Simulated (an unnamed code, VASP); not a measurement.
## ZnO in VASP and in the unnamed code

The input INCAR:

```
SYSTEM = ZnO
PREC = Accurate
ENCUT = 520
EDIFF = 1E-6
ISMEAR = 0
SIGMA = 0.05
LREAL = .FALSE.
LASPH = .TRUE.
NELM = 60
ALGO = Normal
ISIF = 2
LWAVE = .FALSE.
LCHARG = .FALSE.
GGA = PE
IVDW = 12
NBANDS = 26
```

The input KPOINTS:

```
Automatic mesh
0
G
  12 12 6
  0 0 0
```

File POSCAR:

```
ZnO
1.0
    2.9927583368      0.0000000000      0.0000000000
   -1.4963791684      2.5918047471      0.0000000000
    0.0000000000      0.0000000000      7.3479523016
Zn O
2 2
Direct
    0.0000000000      0.0000000000      0.7500000000
    0.0000000000      0.0000000000      0.2500000000
    0.3333333333      0.6666666667      0.2500000000
    0.6666666667      0.3333333333      0.7500000000
```

Input for the unnamed code:

```yaml
crystal:
  lattice:
    - [2.9927583368, 0.0, 0.0]
    - [-1.4963791684, 2.5918047471, 0.0]
    - [0.0, 0.0, 7.3479523016]
  atoms:
    - { symbol: Zn, position: [0.0, 0.0, 0.75] }
    - { symbol: Zn, position: [0.0, 0.0, 0.25] }
    - { symbol: O, position: [0.3333333333, 0.6666666667, 0.25] }
    - { symbol: O, position: [0.6666666667, 0.3333333333, 0.75] }
basis:
  ecutwfc: 420
kpoints:
  mp_grid: { grid: [12, 12, 6] }
hamiltonian:
  xc: pbe
  dispersion: d3bj
scf:
  occupations: { method: gaussian, width: 0.05 }
output:
  forces: true
  stress: true
  eigenvalues: true
```

Alike in both runs: task single point; functional PBE; dispersion D3(BJ); k mesh 12 × 12 × 6; occupations gaussian, width 0.05 eV; no spin polarisation.

|  | VASP | unnamed code |
| --- | --- | --- |
| version | VASP 6.6.1 | unnamed code |
| potentials or method | VASP PAW PBE potentials, release 64 (Zn, O) | scalar-relativistic, plane waves, PAW |
| plane-wave cutoff (eV) | 520 | 420 |
| valence electrons in the cell | 36 | 36 |

```tsv
	VASP	unnamed code	unnamed code less VASP
gap on the k mesh at the Fermi level (eV)	0.72	0.70	-0.026
least direct gap on the mesh (eV)	0.72	0.70	-0.026
```

Time and hardware:

- unnamed code: 1.6 s of wall time on 1 thread of an AMD EPYC 9R45 (Zen 5), started by `dft run input.yaml --threads 1 --pin off --max-ram 2560MiB --backend cpu --events-out ev --progress --plain --runs-dir out`.

Each run was timed once on a shared host, so it is rough. A time includes anything else that the run computed. The unnamed code was a development build. These times show the scale of the cost.
